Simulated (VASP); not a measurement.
Input of a VASP 6.6.1 run:

The input INCAR:

```
PREC     = Accurate       # precision mode
ENCUT    = 600            # plane-wave cutoff, eV
EDIFF    = 1E-6           # SCF threshold, eV
ISMEAR   = 0              # smearing method
SIGMA    = 0.1            # smearing width, eV
LREAL    = F              # projectors in reciprocal space
LASPH    = T              # aspherical terms in the spheres
NELM     = 120            # most SCF steps
ALGO     = Normal         # electronic algorithm
ISIF     = 2              # what is computed and relaxed
LWAVE    = F              # write WAVECAR
LCHARG   = T              # write CHGCAR
GGA      = PE             # functional
LELF     = T              # ELF
LVHAR    = T            
NBANDS   = 26             # bands
GGA_COMPAT= F
```

Contents of KPOINTS:

```
Automatic mesh
0
Gamma
  6 6 6
```

File POSCAR:

```
InGaN2
1.0
    2.2617478400      1.3058207300      4.2342773600
   -2.2617478400      1.3058207300      4.2342773600
    0.0000000000     -2.6116414500      4.2342773600
In Ga N
1 1 2
Direct
    0.5000000000      0.5000000000      0.5000000000
    0.0000000000      0.0000000000      0.0000000000
    0.8095222700      0.8095222700      0.8095222700
    0.1904777300      0.1904777300      0.1904777300
```

Potentials or basis: VASP PAW PBE potentials, release 64 (In_d, Ga_d, N).

The run is started by

```console
$ cat potpaw_PBE.64/In_d/POTCAR potpaw_PBE.64/Ga_d/POTCAR potpaw_PBE.64/N/POTCAR > POTCAR
$ mpirun -np 1 vasp_std > vasp.out
```

What does it give for the band gap on the k mesh?

Zero (bands 18 and 19 overlap by 1.56 eV).

Estimate the largest force.

1.008 eV/Å.

What does it give for the pressure?

-13.6 GPa.

Stress tensor (GPa, compression positive):
```
-12.85   0.00   0.00
  0.00 -12.85   0.00
  0.00   0.00 -15.15
```

Caveat: the cell stands under tension; spin-orbit coupling is left out, which moves the levels of the heavy elements; forces of over 1 eV/Å act on the atoms, so gaps and moduli don't describe the material at rest.

Run time: the PBE single point behind this (4 atoms in its input) took 5.5 min on one MPI rank of Intel Xeon 8259CL. The host was shared, so the time is rough.
